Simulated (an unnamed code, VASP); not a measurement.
**One calculation of Hf2N, two programs**

```
Hf N
1.0
     5.43598    0.00000    0.00000
     0.00000    5.25216    0.00000
     0.00000    0.00000    3.20058
Hf N
4 2
Direct
  0.29540 0.29540 0.00000
  0.70460 0.70460 0.00000
  0.79540 0.20460 0.50000
  0.20460 0.79540 0.50000
  0.00000 0.00000 0.00000
  0.50000 0.50000 0.50000
```

Change from the starting cell: mode 4 frozen in at +0.000 Å, normal strain along x +0.0350.

Alike in both runs: task single point; functional LDA; k mesh 8 × 8 × 12; occupations gaussian, width 0.15 eV; no spin polarisation.

|  | VASP | unnamed code |
| --- | --- | --- |
| version | VASP 6.6.1 | unnamed code |
| potentials or method | VASP PAW LDA potentials, release 64 (Hf_pv, N), cutoff 520 eV | scalar-relativistic, plane waves, PAW |
| valence electrons in the cell | 50 | 114 |

```csv
,VASP,unnamed code,unnamed code less VASP
gap on the k mesh at the Fermi level (eV),none,none,-
pressure (GPa),-7.1,-6.8,+0.28
"traceless stress, the component that is largest in VASP (GPa)",-4.54,-4.55,-0.009
rms of the force components (eV/Å),0.072,0.071,-0.0015
```

LDA's correlation is that of Perdew and Zunger in VASP and of Perdew and Wang (1992) in the unnamed code. Atom by atom the forces differ by 0.002 eV/Å (rms over components). A gap of «none» marks a metal or a gap that the smearing closes. VASP's potentials hold 50 valence electrons a cell and the unnamed code's 114, so a difference there can come from the potentials and not from the codes.

Spin-orbit coupling is off throughout.

How long it took:

- unnamed code: 49 s of wall time on 4 threads of an Arm Neoverse N1, started by `dft run input.yaml --threads 4 --pin off --max-ram 8192MiB --backend cpu --events-out ev --progress --plain --runs-dir out`.

Each run was timed once on a shared host, so it is rough. A time includes anything else that the run computed. The unnamed code was a development build. These times show the scale of the cost.
